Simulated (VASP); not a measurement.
# GaN in VASP: notebook, part 2 of 3

VASP 6.6.1. Earlier steps stand in the parts before.

## 3. Single point, r2SCAN (strain +0.025 along x and y, +0.000 along z)

The input, POSCAR:

```
GaN
1.0
    0.0000000000      2.3098381227      2.2535006075
    2.3098381227      0.0000000000      2.2535006075
    2.3098381227      2.3098381227      0.0000000000
Ga N
1 1
Direct
    0.0000000000      0.0000000000      0.0000000000
    0.7500000000      0.7500000000      0.7500000000
```

The input, INCAR.step1:

```
SYSTEM = GaN
ALGO = Normal ; EDIFF = 1E-5
ENCUT = 1460 ; GGA = PE
GGA_COMPAT = .FALSE. ; ISMEAR = 0
LASPH = .TRUE. ; LCHARG = .FALSE.
LREAL = .FALSE. ; LWAVE = .TRUE.
NBANDS = 16 ; NELM = 120
PREC = Accurate ; SIGMA = 0.05
```

The input, INCAR.step2:

```
SYSTEM = GaN
ALGO = Normal ; EDIFF = 1E-6
ENCUT = 1460 ; GGA_COMPAT = .FALSE.
ISIF = 2 ; ISMEAR = 0
ISTART = 1 ; LASPH = .TRUE.
LCHARG = .TRUE. ; LELF = .TRUE.
LMIXTAU = .TRUE. ; LREAL = .FALSE.
LVHAR = .TRUE. ; LWAVE = .FALSE.
METAGGA = R2SCAN ; NBANDS = 16
NELM = 120 ; PREC = Accurate
SIGMA = 0.05
```

The input, KPOINTS:

```
k-points
0
G
  10 10 10
  0 0 0
```

Potentials or basis: VASP PAW PBE potentials, release 64 (Ga_d, N_h).

Launch:

```sh
cat potpaw_PBE.64/Ga_d/POTCAR potpaw_PBE.64/N_h/POTCAR > POTCAR
cp INCAR.step1 INCAR
mpirun -np 1 vasp_std > vasp.out
cp INCAR.step2 INCAR
mpirun -np 1 vasp_std > vasp.out
```

OUTCAR:

```text
SYSTEM = GaN
   EDIFF = 1E-6
   ENCUT = 1460
   ISIF = 2
   ISMEAR = 0
   ISTART = 1
   LASPH = .TRUE.
   LREAL = .FALSE.
   METAGGA = R2SCAN
   NELM = 120
   PREC = Accurate

 ion  position               nearest neighbor table
   1  0.000  0.000  0.000-   2 1.98   2 1.98   2 1.98   2 1.98
   2  0.750  0.750  0.750-   1 1.98   1 1.98   1 1.98   1 1.98

  LATTYP: Found a body centered tetragonal cell.
 ALAT       =     3.2666044000
 C/A-ratio  =     1.3797205486

  Lattice vectors:

 A1 = (   0.0000000000,  -2.3098381227,  -2.2535006075)
 A2 = (   0.0000000000,   2.3098381227,  -2.2535006075)
 A3 = (   2.3098381227,   0.0000000000,   2.2535006075)

Analysis of symmetry for initial positions (statically):
=====================================================================
 Subroutine PRICEL returns:
 Original cell was already a primitive cell.

 Routine SETGRP: Setting up the symmetry group for a
 body centered tetragonal supercell.

 Subroutine GETGRP returns: Found  8 space group operations
 (whereof  8 operations were pure point group operations)
 out of a pool of 16 trial point group operations.

The static configuration has the point symmetry D_2d.

Analysis of symmetry for dynamics (positions and initial velocities):
=====================================================================
 Subroutine PRICEL returns:
 Original cell was already a primitive cell.

 Routine SETGRP: Setting up the symmetry group for a
 body centered tetragonal supercell.

 Subroutine GETGRP returns: Found  8 space group operations
 (whereof  8 operations were pure point group operations)
 out of a pool of 16 trial point group operations.

The dynamic configuration has the point symmetry D_2d.

 Subroutine INISYM returns: Found  8 space group operations
 (whereof  8 operations are pure point group operations),
 and found     1 'primitive' translations

----------------------------------------------------------------------------------------

                                     Primitive cell

  volume of cell :      24.0464

  direct lattice vectors                    reciprocal lattice vectors
     0.000000000  2.309838123  2.253500607    -0.216465386  0.216465386  0.221877020
     2.309838123  0.000000000  2.253500607     0.216465386 -0.216465386  0.221877020
     2.309838123  2.309838123  0.000000000     0.216465386  0.216465386 -0.221877020

  length of vectors
     3.227013657  3.227013657  3.266604400     0.378079275  0.378079275  0.378079275

  position of ions in fractional coordinates (direct lattice)
     0.000000000  0.000000000  0.000000000
     0.750000000  0.750000000  0.750000000

  ion indices of the primitive-cell ions
   primitive index   ion index
                 1           1
                 2           2

----------------------------------------------------------------------------------------

 KPOINTS: k-points

Automatic generation of k-mesh.
 Grid dimensions read from file:
 generate k-points for:   10   10   10

 Generating k-lattice:

  Cartesian coordinates                     Fractional coordinates (reciprocal lattice)
    -0.021646539  0.021646539  0.022187702     0.100000000  0.000000000  0.000000000
     0.021646539 -0.021646539  0.022187702     0.000000000  0.100000000  0.000000000
     0.021646539  0.021646539 -0.022187702    -0.000000000 -0.000000000  0.100000000

  Length of vectors
     0.037807928  0.037807928  0.037807928

  Shift w.r.t. Gamma in fractional coordinates (k-lattice)
     0.000000000  0.000000000  0.000000000

 Subroutine IBZKPT returns following result:
 ===========================================

 Found    102 irreducible k-points:

 Following reciprocal coordinates:
            Coordinates               Weight
  0.000000  0.000000  0.000000      1.000000
  0.100000 -0.000000  0.000000      8.000000
  0.200000 -0.000000  0.000000      8.000000
  0.300000  0.000000  0.000000      8.000000
  0.400000 -0.000000  0.000000      8.000000
  0.500000  0.000000  0.000000      4.000000
[... 16 lines left out ...]
  0.300000  0.300000  0.000000      2.000000
  0.400000  0.300000  0.000000      8.000000
 [... further k-points ...]
   k-points           NKPTS =    102   k-points in BZ     NKDIM =    102   number of bands    NBANDS=     16
   number of dos      NEDOS =    301   number of ions     NIONS =      2
   total plane-waves  NPLWV =  67200
   dimension x,y,z NGX =    40 NGY =   40 NGZ =   42
   dimension x,y,z NGXF=    80 NGYF=   80 NGZF=   84
   ions per type =               1   1
   NGX,Y,Z   is equivalent  to a cutoff of  20.61, 20.61, 21.37 a.u.
   NGXF,Y,Z  is equivalent  to a cutoff of  41.21, 41.21, 42.75 a.u.
 SYSTEM =  GaN
   PREC   = accura    normal or accurate (medium, high low for compatibility)
   ISTART =      1    job   : 0-new  1-cont  2-samecut
   ICHARG =      0    charge: 1-file 2-atom 10-const
   ISPIN  =      1    spin polarized calculation?
   LNONCOLLINEAR =      F non collinear calculations
   LSORBIT =      F    spin-orbit coupling
   LASPH  =      T    aspherical Exc in radial PAW
   ENCUT  = 1460.0 eV 107.31 Ry   10.36 a.u.  10.05 10.05 10.18*2*pi/ulx,y,z
   NELM   =    120;   NELMIN=  2; NELMDL=  0     # of ELM steps
   EDIFF  = 0.1E-05   stopping-criterion for ELM
   LREAL  =      F    real-space projection
   EDIFFG = 0.1E-04   stopping-criterion for IOM
   NSW    =      0    number of steps for IOM
   IBRION =     -1    ionic relax: 0-MD 1-quasi-New 2-CG
   NFREE  =      0    steps in history (QN), initial steepest desc. (CG)
   ISIF   =      2    stress and relaxation
   ISYM   =      2    0-nonsym 1-usesym 2-fastsym
   POTIM  = 0.5000    time-step for ionic-motion
   TEBEG  =    0.0;   TEEND  =   0.0 temperature during run
   PSTRESS=    0.0 pullay stress
   NELECT =      18.0000    total number of electrons
   NUPDOWN=      -1.0000    fix difference up-down
   EMIN   =  10.00;   EMAX   =-10.00  energy-range for DOS
   EFERMI =   0.00;   METHOD = LEGACY
   ISMEAR =     0;   SIGMA  =   0.05  broadening in eV -4-tet -1-fermi 0-gaus
   EFERMI_NEDOS =   21; number of points for ismear=-14 and -15
   IALGO  =     38    algorithm
   IMIX   =      4    mixing-type and parameters
     AMIX     =   0.40;   BMIX     =  1.00
     AMIX_MAG =   1.60;   BMIX_MAG =  1.00
  volume/ion in A,a.u.               =      12.02        81.14
  Fermi-wavevector in a.u.,A,eV,Ry     =   1.486445  2.808973 30.062314  2.209518
  Thomas-Fermi vector in A             =   2.599730
   LORBIT       =      0    0 simple, 1 ext, 2 COOP (PROOUT), +10 PAW based schemes
   METAGGA = R2SCAN    functional components
   LHFCALC =     F    Hartree Fock is set to
   AEXX    =    0.0000 exact exchange contribution
   IVDW    =     0    specifies the selected vdW correction
   LEPSILON=     F    determine dielectric tensor
   LRPA    =     F    only Hartree local field effects (RPA)
 non-spin polarized calculation
 Gauss-broadening in eV      SIGMA  =   0.05
  energy-cutoff  :     1460.00
  volume of cell :       24.05
 maximum number of plane-waves:      3076
   NGX = 21   NGY = 21   NGZ = 21

 number of electron      18.0000000 magnetization

 Free energy of the ion-electron system (eV)
  ---------------------------------------------------
  ext. energy  EPLUGINS =         0.00000000
  ---------------------------------------------------
  free energy    TOTEN  =       -21.86343155 eV

  energy without entropy =      -21.86343155  energy(sigma->0) =      -21.86343155

 E-fermi :   5.0983     XC(G=0): -12.3388

 val. band max:        4.8469609711   @ k =   0.0000   0.0000   0.0000
 cond. band min:       6.5631348388   @ k =   0.0000   0.0000   0.0000
 fundamental gap:      1.7161738678
 Fermi energy:         5.0983329042

 k-point     1 :       0.0000    0.0000    0.0000
  band No.  band energies     occupation
      1     -11.5424      2.00000
      2      -9.0386      2.00000
      3      -9.0385      2.00000
      4      -9.0152      2.00000
      5      -8.7308      2.00000
      6      -8.7298      2.00000
[... 8 lines left out ...]
     15      23.8454      0.00000
     16      23.8455      0.00000
[... 419 lines left out ...]
 k-point    24 :       0.4000    0.3000    0.0000
  band No.  band energies     occupation
      1     -10.6497      2.00000
      2      -8.8976      2.00000
      3      -8.8336      2.00000
      4      -8.8297      2.00000
      5      -8.6705      2.00000
      6      -7.8050      2.00000
[... 8 lines left out ...]
     15      27.2035      0.00000
     16      27.3308      0.00000

 [... further k-points ...]
[... 5 lines left out ...]
  --------------------------------------------------------------------------------------
  -------------------------------------------------------------------------------------
  Total       -1.4673021     -1.4673021     -1.0007375      0.0000000     -0.0000000      0.0000000
  in kB      -97.7640873    -97.7640873    -66.6776070      0.0000000     -0.0000000      0.0000000
  external PRESSURE =     -87.4019272 kB  Pullay stress =       0.0000000 kB

 VOLUME and BASIS-vectors are now :
 -----------------------------------------------------------------------------
  energy-cutoff  :     1460.00
  volume of cell :       24.05
      direct lattice vectors                 reciprocal lattice vectors
     0.000000000  2.309838123  2.253500607    -0.216465386  0.216465386  0.221877020
     2.309838123  0.000000000  2.253500607     0.216465386 -0.216465386  0.221877020
     2.309838123  2.309838123  0.000000000     0.216465386  0.216465386 -0.221877020

 POSITION                                       TOTAL-FORCE (eV/Angst)
 -----------------------------------------------------------------------------------
      0.00000      0.00000      0.00000         0.000000      0.000000      0.000000
      3.46476      3.46476      3.38025        -0.000000     -0.000000      0.000000
 -----------------------------------------------------------------------------------
    total drift:                               -0.000006     -0.000006     -0.000063

  FREE ENERGIE OF THE ION-ELECTRON SYSTEM (eV)
  ---------------------------------------------------
  free  energy   TOTEN  =       -21.8634315488 eV

  energy  without entropy=      -21.8634315488  energy(sigma->0) =      -21.86343155
```

Run time: 7.7 min. Hardware: 1 thread of Intel Xeon Platinum 8259CL at 2.50GHz (Skylake/Cascade Lake), shared host; peak memory 0.41 GiB.

What came out:

- Free energy: -21.8634 eV
- Pressure: -8.7 GPa
- Band gap on the k mesh: 1.72 eV

Levels at points of the mesh, in eV from the valence-band top:
```
           k point  band 7  band 8  band 9  band 10  band 11  band 12
(0.00, 0.00, 0.00)   -0.11   -0.11    0.00     1.72    10.56    10.64
(0.50, 0.00, 0.00)   -6.90   -1.10   -0.92     4.73     9.10    10.49
(0.50, 0.50, 0.00)   -5.91   -2.80   -2.80     3.58     6.60    12.36
(0.50, 0.00, 0.50)   -6.17   -2.62   -2.61     3.73     6.99    12.02
```

Caveat: the cell differs from its parent crystal (strain +0.025 along x and y, +0.000 along z); the cell stands under tension; the PAW data sets were made with another functional, which shifts forces and pressure a little.

## 4. Single point, r2SCAN (strain +0.000 along x and y, -0.025 along z)

The input, POSCAR:

```
GaN
1.0
    0.0000000000      2.2535006075      2.1971630923
    2.2535006075      0.0000000000      2.1971630923
    2.2535006075      2.2535006075      0.0000000000
Ga N
1 1
Direct
    0.0000000000      0.0000000000      0.0000000000
    0.7500000000      0.7500000000      0.7500000000
```

The input, INCAR.step1:

```
SYSTEM = GaN
ALGO = Normal
EDIFF = 1E-5
ENCUT = 1460
GGA = PE
GGA_COMPAT = .False.
ISMEAR = 0
LASPH = .True.
LCHARG = .False.
LREAL = .False.
LWAVE = .True.
NBANDS = 16
NELM = 120
PREC = Accurate
SIGMA = 0.05
```

The input, INCAR.step2:

```
SYSTEM = GaN
ALGO = Normal
EDIFF = 1E-6
ENCUT = 1460
GGA_COMPAT = .False.
ISIF = 2
ISMEAR = 0
ISTART = 1
LASPH = .True.
LCHARG = .True.
LELF = .True.
LMIXTAU = .True.
LREAL = .False.
LVHAR = .True.
LWAVE = .False.
METAGGA = R2SCAN
NBANDS = 16
NELM = 120
PREC = Accurate
SIGMA = 0.05
```

The input, KPOINTS:

```
k-points
0
Gamma
  10 10 10
  0 0 0
```

Launch:

```sh
cat potpaw_PBE.64/Ga_d/POTCAR potpaw_PBE.64/N_h/POTCAR > POTCAR
cp INCAR.step1 INCAR
mpirun -np 1 vasp_std > vasp.out
cp INCAR.step2 INCAR
mpirun -np 1 vasp_std > vasp.out
```

Wall time 9 min (1 thread of Intel Xeon Platinum 8259CL at 2.50GHz (Skylake/Cascade Lake), shared host); peak memory 0.39 GiB.

The run converged. Its results:

- Free energy: -21.8882 eV
- Pressure: 4.9 GPa
- Band gap on the k mesh: 2.21 eV

Stress tensor (GPa, compression positive):
```
3.92 0.00 0.00
0.00 3.92 0.00
0.00 0.00 6.96
```

Levels at points of the mesh, in eV from the valence-band top:
```csv
k point,band 7,band 8,band 9,band 10,band 11,band 12
"(0.00, 0.00, 0.00)",-0.11,-0.11,0.00,2.21,11.05,11.13
"(0.50, 0.00, 0.00)",-7.40,-1.20,-1.01,5.25,9.50,10.86
"(0.50, 0.50, 0.00)",-6.21,-3.08,-3.08,3.59,7.03,12.96
"(0.50, 0.00, 0.50)",-6.49,-2.89,-2.87,3.76,7.47,12.57
```

Caveat: the cell differs from its parent crystal (strain +0.000 along x and y, -0.025 along z); the cell stands under pressure; the PAW data sets were made with another functional, which shifts forces and pressure a little.

(Part 2 of 3 ends here.)
